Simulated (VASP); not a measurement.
Here is a VASP 6.6.1 calculation.

Contents of INCAR:

```
SYSTEM = InGa3N4
PREC = Accurate ; ENCUT = 600
EDIFF = 1E-7 ; ISMEAR = 0
SIGMA = 0.1 ; LREAL = .FALSE.
LASPH = .TRUE. ; NELM = 100
ALGO = Normal ; ISIF = 3
LWAVE = .FALSE. ; LCHARG = .FALSE.
GGA = PE ; IBRION = 2
NSW = 100 ; EDIFFG = -0.01
```

The input KPOINTS:

```
Automatic mesh
0
G
  8 8 8
  0 0 0
```

The input POSCAR:

```
InGa3N4
1.0
    4.4135859826      0.0000000000      0.0000000000
    0.0000000000      4.4135859826      0.0000000000
    0.0000000000      0.0000000000      4.4135859826
In Ga N
1 3 4
Direct
    0.5000000000      0.5000000000      0.5000000000
    0.0000000000      0.5000000000      0.0000000000
    0.0000000000      0.0000000000      0.5000000000
    0.5000000000      0.0000000000      0.0000000000
    0.5000000000      0.0000000000      0.5000000000
    0.0000000000      0.0000000000      0.0000000000
    0.5000000000      0.5000000000      0.0000000000
    0.0000000000      0.5000000000      0.5000000000
```

Potentials or basis: VASP PAW PBE potentials, release 64 (In_d, Ga_d, N).

Command:

```sh
$ cat potpaw_PBE.64/In_d/POTCAR potpaw_PBE.64/Ga_d/POTCAR potpaw_PBE.64/N/POTCAR > POTCAR
$ mpirun -np 1 vasp_std > vasp.out
```

(1) Estimate the band gap on the k mesh.

Answers

(1) zero (band 36 reaches 8.17 eV, above the bottom of band 37 at 7.34 eV).

Caveat: the relaxation stopped at its first step, so nothing moved; spin-orbit coupling is left out, which moves the levels of the heavy elements.

The PBE cell relaxation behind this (8 atoms in its input) took 90 s of wall time on one MPI rank of AMD EPYC 9R45 (Zen 5). The host was shared, so the time is rough.
